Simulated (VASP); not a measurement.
# GaP (zincblende type) (F-43m) in VASP: further runs, part 2 of 2

VASP 6.6.1. Earlier steps stand in the parts before.

## 3. Single point, PBE

Input file INCAR:

```
  PREC = Accurate
  ENCUT = 500
  EDIFF = 1E-6
  ISMEAR = -1
  SIGMA = 0.1
  LREAL = F
  LASPH = T
  NELM = 120
  ALGO = Normal
  ISIF = 2
  LWAVE = F
  LCHARG = F
  GGA = PE
  NBANDS = 16
  GGA_COMPAT = F
```

Input file KPOINTS:

```
Automatic mesh
0
Gamma
  14 14 14
```

Input file POSCAR:

```
GaP
1.0
    0.0000000000      2.3171966653      2.3171966653
    2.3171966653      0.0000000000      2.3171966653
    2.3171966653      2.3171966653      0.0000000000
Ga P
1 1
Direct
    0.0000000000      0.0000000000      0.0000000000
    0.2500000000      0.2500000000      0.2500000000
```

Potentials or basis: VASP PAW PBE potentials, release 64 (Ga_d, P).

Command:

```bash
> cat potpaw_PBE.64/Ga_d/POTCAR potpaw_PBE.64/P/POTCAR > POTCAR
> mpirun -np 1 vasp_std > vasp.out
```

OUTCAR:

```text
PREC = Accurate
   ENCUT = 500
   EDIFF = 1E-6
   ISMEAR = -1
   LREAL = F
   LASPH = T
   NELM = 120
   ISIF = 2
   GGA = PE

 ion  position               nearest neighbor table
   1  0.000  0.000  0.000-   2 2.01   2 2.01   2 2.01   2 2.01
   2  0.250  0.250  0.250-   1 2.01   1 2.01   1 2.01   1 2.01

  LATTYP: Found a face centered cubic cell.
 ALAT       =     4.6343933306

  Lattice vectors:

 A1 = (   0.0000000000,   2.3171966653,   2.3171966653)
 A2 = (   2.3171966653,   0.0000000000,   2.3171966653)
 A3 = (   2.3171966653,   2.3171966653,   0.0000000000)

Analysis of symmetry for initial positions (statically):
=====================================================================
 Subroutine PRICEL returns:
 Original cell was already a primitive cell.

 Routine SETGRP: Setting up the symmetry group for a
 face centered cubic supercell.

 Subroutine GETGRP returns: Found 24 space group operations
 (whereof 24 operations were pure point group operations)
 out of a pool of 48 trial point group operations.

The static configuration has the point symmetry T_d .

Analysis of symmetry for dynamics (positions and initial velocities):
=====================================================================
 Subroutine PRICEL returns:
 Original cell was already a primitive cell.

 Routine SETGRP: Setting up the symmetry group for a
 face centered cubic supercell.

 Subroutine GETGRP returns: Found 24 space group operations
 (whereof 24 operations were pure point group operations)
 out of a pool of 48 trial point group operations.

The dynamic configuration has the point symmetry T_d .

 Subroutine INISYM returns: Found 24 space group operations
 (whereof 24 operations are pure point group operations),
 and found     1 'primitive' translations

----------------------------------------------------------------------------------------

                                     Primitive cell

  volume of cell :      24.8839

  direct lattice vectors                    reciprocal lattice vectors
     0.000000000  2.317196665  2.317196665    -0.215777973  0.215777973  0.215777973
     2.317196665  0.000000000  2.317196665     0.215777973 -0.215777973  0.215777973
     2.317196665  2.317196665  0.000000000     0.215777973  0.215777973 -0.215777973

  length of vectors
     3.277010951  3.277010951  3.277010951     0.373738413  0.373738413  0.373738413

  position of ions in fractional coordinates (direct lattice)
     0.000000000  0.000000000  0.000000000
     0.250000000  0.250000000  0.250000000

  ion indices of the primitive-cell ions
   primitive index   ion index
                 1           1
                 2           2

----------------------------------------------------------------------------------------

 KPOINTS: Automatic mesh

Automatic generation of k-mesh.
 Grid dimensions read from file:
 generate k-points for:   14   14   14

 Generating k-lattice:

  Cartesian coordinates                     Fractional coordinates (reciprocal lattice)
    -0.015412712  0.015412712  0.015412712     0.071428571  0.000000000  0.000000000
     0.015412712 -0.015412712  0.015412712     0.000000000  0.071428571  0.000000000
     0.015412712  0.015412712 -0.015412712     0.000000000  0.000000000  0.071428571

  Length of vectors
     0.026695601  0.026695601  0.026695601

  Shift w.r.t. Gamma in fractional coordinates (k-lattice)
     0.000000000  0.000000000  0.000000000

 Subroutine IBZKPT returns following result:
 ===========================================

 Found    104 irreducible k-points:

 Following reciprocal coordinates:
            Coordinates               Weight
  0.000000  0.000000  0.000000      1.000000
  0.071429  0.000000  0.000000      8.000000
  0.142857  0.000000  0.000000      8.000000
  0.214286  0.000000  0.000000      8.000000
  0.285714  0.000000  0.000000      8.000000
  0.357143  0.000000  0.000000      8.000000
[... 16 lines left out ...]
  0.214286  0.142857  0.000000     24.000000
  0.285714  0.142857  0.000000     24.000000
 [... further k-points ...]
   k-points           NKPTS =    104   k-points in BZ     NKDIM =    104   number of bands    NBANDS=     16
   number of dos      NEDOS =    301   number of ions     NIONS =      2
   total plane-waves  NPLWV =  13824
   dimension x,y,z NGX =    24 NGY =   24 NGZ =   24
   dimension x,y,z NGXF=    48 NGYF=   48 NGZF=   48
   ions per type =               1   1
   NGX,Y,Z   is equivalent  to a cutoff of  12.18, 12.18, 12.18 a.u.
   NGXF,Y,Z  is equivalent  to a cutoff of  24.35, 24.35, 24.35 a.u.
 SYSTEM =  unknown system
   PREC   = accura    normal or accurate (medium, high low for compatibility)
   ISTART =      0    job   : 0-new  1-cont  2-samecut
   ICHARG =      2    charge: 1-file 2-atom 10-const
   ISPIN  =      1    spin polarized calculation?
   LNONCOLLINEAR =      F non collinear calculations
   LSORBIT =      F    spin-orbit coupling
   LASPH  =      T    aspherical Exc in radial PAW
   ENCUT  =  500.0 eV  36.75 Ry    6.06 a.u.   5.97  5.97  5.97*2*pi/ulx,y,z
   NELM   =    120;   NELMIN=  2; NELMDL= -5     # of ELM steps
   EDIFF  = 0.1E-05   stopping-criterion for ELM
   LREAL  =      F    real-space projection
   EDIFFG = 0.1E-04   stopping-criterion for IOM
   NSW    =      0    number of steps for IOM
   IBRION =     -1    ionic relax: 0-MD 1-quasi-New 2-CG
   NFREE  =      0    steps in history (QN), initial steepest desc. (CG)
   ISIF   =      2    stress and relaxation
   ISYM   =      2    0-nonsym 1-usesym 2-fastsym
   POTIM  = 0.5000    time-step for ionic-motion
   TEBEG  =    0.0;   TEEND  =   0.0 temperature during run
   PSTRESS=    0.0 pullay stress
   NELECT =      18.0000    total number of electrons
   NUPDOWN=      -1.0000    fix difference up-down
   EMIN   =  10.00;   EMAX   =-10.00  energy-range for DOS
   EFERMI =   0.00;   METHOD = LEGACY
   ISMEAR =    -1;   SIGMA  =   0.10  broadening in eV -4-tet -1-fermi 0-gaus
   EFERMI_NEDOS =   21; number of points for ismear=-14 and -15
   IALGO  =     38    algorithm
   IMIX   =      4    mixing-type and parameters
     AMIX     =   0.40;   BMIX     =  1.00
     AMIX_MAG =   1.60;   BMIX_MAG =  1.00
  volume/ion in A,a.u.               =      12.44        83.96
  Fermi-wavevector in a.u.,A,eV,Ry     =   1.469578  2.777101 29.383969  2.159661
  Thomas-Fermi vector in A             =   2.584939
   LORBIT       =      0    0 simple, 1 ext, 2 COOP (PROOUT), +10 PAW based schemes
   GGA     = PE    functional components
   LHFCALC =     F    Hartree Fock is set to
   AEXX    =    0.0000 exact exchange contribution
   IVDW    =     0    specifies the selected vdW correction
   LEPSILON=     F    determine dielectric tensor
   LRPA    =     F    only Hartree local field effects (RPA)
 non-spin polarized calculation
  energy-cutoff  :      500.00
  volume of cell :       24.88
 maximum number of plane-waves:       644
   NGX = 11   NGY = 11   NGZ = 11

 number of electron      18.0000005 magnetization

 Free energy of the ion-electron system (eV)
  ---------------------------------------------------
  ext. energy  EPLUGINS =         0.00000000
  ---------------------------------------------------
  free energy    TOTEN  =        -5.12119338 eV

  energy without entropy =       -5.11935432  energy(sigma->0) =       -5.12027385

 E-fermi :  11.2837     XC(G=0): -12.2449

 val. band max:       11.2276778732   @ k =   0.0000   0.0000   0.0000
 cond. band min:      11.3964466695   @ k =   0.5000   0.5000   0.0000
 fundamental gap:      0.1687687964
 Fermi energy:        11.2836916543

 k-point     1 :       0.0000    0.0000    0.0000
  band No.  band energies     occupation
      1      -6.1933      2.00000
      2      -5.4189      2.00000
      3      -5.4189      2.00000
      4      -5.4189      2.00000
      5      -5.0603      2.00000
      6      -5.0603      2.00000
[... 8 lines left out ...]
     15      21.4217      0.00000
     16      22.4452      0.00000
[... 419 lines left out ...]
 k-point    24 :       0.2857    0.1429    0.0000
  band No.  band energies     occupation
      1      -5.8131      2.00000
      2      -5.3405      2.00000
      3      -5.3239      2.00000
      4      -5.1341      2.00000
      5      -5.0253      2.00000
      6      -4.3686      2.00000
[... 8 lines left out ...]
     15      22.1626      0.00000
     16      24.6629      0.00000

 [... further k-points ...]

------------------------ aborting loop because EDIFF is reached ----------------------------------------

  FORCE on cell =-STRESS in cart. coord.  units (eV):
  Direction    XX          YY          ZZ          XY          YZ          ZX
  --------------------------------------------------------------------------------------
  -------------------------------------------------------------------------------------
  Total       18.5200022     18.5200022     18.5200022     -0.0000000      0.0000000      0.0000000
  in kB     1192.4301166   1192.4301166   1192.4301166     -0.0000000      0.0000000      0.0000000
  external PRESSURE =    1192.4301166 kB  Pullay stress =       0.0000000 kB

 VOLUME and BASIS-vectors are now :
 -----------------------------------------------------------------------------
  energy-cutoff  :      500.00
  volume of cell :       24.88
      direct lattice vectors                 reciprocal lattice vectors
     0.000000000  2.317196665  2.317196665    -0.215777973  0.215777973  0.215777973
     2.317196665  0.000000000  2.317196665     0.215777973 -0.215777973  0.215777973
     2.317196665  2.317196665  0.000000000     0.215777973  0.215777973 -0.215777973

 POSITION                                       TOTAL-FORCE (eV/Angst)
 -----------------------------------------------------------------------------------
      0.00000      0.00000      0.00000         0.000000      0.000000     -0.000000
      1.15860      1.15860      1.15860        -0.000000     -0.000000      0.000000
 -----------------------------------------------------------------------------------
    total drift:                                0.000003      0.000003      0.000002

  FREE ENERGIE OF THE ION-ELECTRON SYSTEM (eV)
  ---------------------------------------------------
  free  energy   TOTEN  =        -5.1211933848 eV

  energy  without entropy=       -5.1193543203  energy(sigma->0) =       -5.12027385
```

stdout:

```text
POSCAR found type information on POSCAR GaP
 POSCAR found :  2 types and       2 ions
 scaLAPACK will be used
 LDA part: xc-table for (Slater+PW92), standard interpolation
 POSCAR, INCAR and KPOINTS ok, starting setup
 FFT: planning ... GRIDC
 FFT: planning ... GRID_SOFT
 FFT: planning ... GRID
 WAVECAR not read
 entering main loop
```

It took 17 s on 1 thread of Intel Xeon 8259CL, shared host; peak memory 0.16 GiB.

What came out:

| Quantity | Value |
| --- | --- |
| Free energy | -5.1212 eV |
| Pressure | 119.2 GPa |
| Band gap on the k mesh | 0.17 eV (least direct gap 3.20 eV) |

Caveat: the cell stands under pressure; semilocal functionals underestimate gaps, and a narrow one can read as zero. A k mesh can miss the band edges.

## 4. Relaxation of cell and atoms, PBE, target pressure 120 GPa, at which the enthalpy is minimised

This run uses another cell than the first one, of 11.42 Å³/atom.

Input file INCAR:

```
SYSTEM = GaP
  ALGO = Normal
  EDIFF = 1E-7
  EDIFFG = -0.005
  ENCUT = 500
  GGA = PE
  GGA_COMPAT = .False.
  IBRION = 2
  ISIF = 3
  ISMEAR = -1
  LASPH = .True.
  LCHARG = .False.
  LREAL = .False.
  LWAVE = .False.
  NELM = 120
  NELMIN = 4
  NSW = 60
  PREC = Accurate
  PSTRESS = 1200.0
  SIGMA = 0.1
```

Input file KPOINTS:

```
k-points
0
Gamma
  14 14 14
  0 0 0
```

Input file POSCAR:

```
GaP
1.0
    0.0000000000      2.2522514080      2.2522514080
    2.2522514080      0.0000000000      2.2522514080
    2.2522514080      2.2522514080      0.0000000000
Ga P
1 1
Direct
    0.0000000000      0.0000000000      0.0000000000
    0.2500000000      0.2500000000      0.2500000000
```

Command:

```bash
> cat potpaw_PBE.64/Ga_d/POTCAR potpaw_PBE.64/P/POTCAR > POTCAR
> mpirun -np 1 vasp_std > vasp.out
```

Wall time 1.9 min (1 thread of Intel Xeon 8259CL, shared host); peak memory 0.17 GiB.

Results (log left out):

| Quantity | Value |
| --- | --- |
| Free energy | -5.0911 eV |
| Relaxed volume | 12.42 Å³/atom |
| Relaxed cell | a = 3.275 Å, b = 3.275 Å, c = 3.275 Å, α = 60.00°, β = 60.00°, γ = 60.00° |
| Space group after relaxing (to 0.1 Å) | F-43m (No. 216) |
| Energy change on relaxing (the run minimises the enthalpy) | -880.6 meV/atom |
| Ionic steps | 16 |
| Pressure after relaxing | 120.0 GPa |
| Band gap on the k mesh | 0.16 eV (least direct gap 3.20 eV) |

Step by step:
| step | energy change (eV) | largest force (eV/Å) | pressure (GPa) | volume (Å³) |
| --- | --- | --- | --- | --- |
| 1 | 0.0000 | 0.0000 | 165.35 | 22.85 |
| 2 | -5.4628 | 0.0000 | 18.27 | 35.30 |
| 3 | -2.0326 | 0.0000 | 113.08 | 25.22 |
| 4 | -1.7779 | 0.0000 | 119.59 | 24.87 |
| 5 | -1.7469 | 0.0000 | 120.52 | 24.83 |
| 6 | -1.7480 | 0.0000 | 120.35 | 24.83 |
| 7 | -1.7503 | 0.0000 | 120.28 | 24.83 |
| 8 | -1.7503 | 0.0000 | 120.29 | 24.83 |
| 9 | -1.7504 | 0.0000 | 120.29 | 24.83 |
| 10 | -1.7507 | 0.0000 | 120.28 | 24.83 |
| 11 | -1.7511 | 0.0000 | 120.27 | 24.83 |
| 12 | -1.7520 | 0.0000 | 120.25 | 24.83 |
| 13 | -1.7538 | 0.0000 | 120.19 | 24.83 |
| 14 | -1.7574 | 0.0000 | 120.09 | 24.84 |
| 15 | -1.7645 | 0.0000 | 119.93 | 24.85 |
| 16 | -1.7612 | 0.0000 | 120.02 | 24.84 |

Final structure:
```
Ga P
1.0
     0.00000    2.31598    2.31598
     2.31598    0.00000    2.31598
     2.31598    2.31598    0.00000
Ga P
1 1
Direct
  0.00000 0.00000 0.00000
  0.25000 0.25000 0.25000
```

Levels at points of the mesh, in eV from the valence-band top:
```
           k point  band 6  band 7  band 8  band 9  band 10  band 11  band 12  band 13
(0.00, 0.00, 0.00)  -16.30    0.00    0.00    0.00     3.20     3.20     3.20     5.91
(0.50, 0.00, 0.00)  -13.16  -10.59   -2.10   -2.10     3.01     3.98     3.98     8.46
(0.50, 0.50, 0.00)  -11.68   -9.85   -5.00   -5.00     0.16     0.53    13.08    13.68
```

Caveat: the cell is relaxed towards a set pressure, so the run minimises the enthalpy, not the energy; semilocal functionals underestimate gaps, and a narrow one can read as zero.

## 5. Relaxation of cell and atoms, PBE, target pressure 120 GPa, at which the enthalpy is minimised

Input file INCAR:

```
ALGO = Normal
EDIFF = 1E-7
EDIFFG = -0.005
ENCUT = 500
GGA = PE
GGA_COMPAT = F
IBRION = 2
ISIF = 3
ISMEAR = -1
LASPH = T
LCHARG = F
LREAL = F
LWAVE = F
NELM = 120
NELMIN = 4
NSW = 32
PREC = Accurate
PSTRESS = 1200.0
SIGMA = 0.1
```

Input file KPOINTS:

```
k-points
0
Gamma
  14 14 14
```

Input file POSCAR:

```
GaP
1.0
    0.0000000000      2.3176416127      2.3176416127
    2.3176416127      0.0000000000      2.3176416127
    2.3176416127      2.3176416127      0.0000000000
Ga P
1 1
Direct
    0.0000000000      0.0000000000      0.0000000000
    0.2500000000      0.2500000000      0.2500000000
```

Command:

```bash
> cat potpaw_PBE.64/Ga_d/POTCAR potpaw_PBE.64/P/POTCAR > POTCAR
> mpirun -np 1 vasp_std > vasp.out
```

Wall time 28 s (1 thread of Intel Xeon 8259CL, shared host); peak memory 0.16 GiB.

Results (log left out):

```
Free energy                                                : -5.0938 eV
Relaxed volume                                             : 12.42 Å³/atom
Relaxed cell                                               : a = 3.275 Å, b = 3.275 Å, c = 3.275 Å, α = 60.00°, β = 60.00°, γ = 60.00°
Space group after relaxing (to 0.1 Å)                      : F-43m (No. 216)
Energy change on relaxing (the run minimises the enthalpy) : +19.0 meV/atom
Ionic steps                                                : 3
Pressure after relaxing                                    : 120.0 GPa
Band gap on the k mesh                                     : 0.16 eV (least direct gap 3.20 eV)
```

Step by step:
| step | energy change (eV) | largest force (eV/Å) | pressure (GPa) | volume (Å³) |
| --- | --- | --- | --- | --- |
| 1 | 0.0000 | 0.0000 | 119.02 | 24.90 |
| 2 | 0.2071 | 0.0000 | 124.30 | 24.63 |
| 3 | 0.0380 | 0.0000 | 120.00 | 24.85 |

Final structure:
```
Ga P
1.0
     0.00000    2.31606    2.31606
     2.31606    0.00000    2.31606
     2.31606    2.31606    0.00000
Ga P
1 1
Cartesian
  0.0000 0.0000 0.0000
  1.1580 1.1580 1.1580
```

Levels at points of the mesh, in eV from the valence-band top:
| k point | band 7 | band 8 | band 9 | band 10 | band 11 | band 12 |
| --- | --- | --- | --- | --- | --- | --- |
| (0.00, 0.00, 0.00) | 0.00 | 0.00 | 0.00 | 3.20 | 3.20 | 3.20 |
| (0.50, 0.00, 0.00) | -10.59 | -2.10 | -2.10 | 3.01 | 3.98 | 3.98 |
| (0.50, 0.50, 0.00) | -9.85 | -5.00 | -5.00 | 0.16 | 0.53 | 13.08 |

Caveat: the cell is relaxed towards a set pressure, so the run minimises the enthalpy, not the energy; semilocal functionals underestimate gaps, and a narrow one can read as zero. A k mesh can miss the band edges.

## 6. Overview

```tsv
task	cell	gap on the mesh (eV)	pressure (GPa)
single point	a = 3.278 Å, angles 60.0°, 2 atoms	0.17	119.0
single point	a = 3.277 Å, angles 60.0°, 2 atoms	0.17	119.2
relaxation of cell and atoms	relaxed to 120 GPa from a = 3.185 Å, angles 60.0°, 2 atoms	0.16	120.0
relaxation of cell and atoms	relaxed to 120 GPa from a = 3.278 Å, angles 60.0°, 2 atoms	0.16	120.0
```

Alike in all rows: level PBE; potentials or basis VASP PAW PBE potentials, release 64 (Ga_d, P); no spin polarisation; k mesh 14 × 14 × 14; cutoff (eV) 500; smearing fermi-dirac 0.1 eV.

Caveats: semilocal functionals underestimate gaps, and a narrow one can read as zero; the cell stands under pressure (at least some runs); the cell is relaxed towards a set pressure, so the run minimises the enthalpy, not the energy (at least some runs).

Total energies depend on the potentials used, so only differences within one code and one set of settings carry meaning.
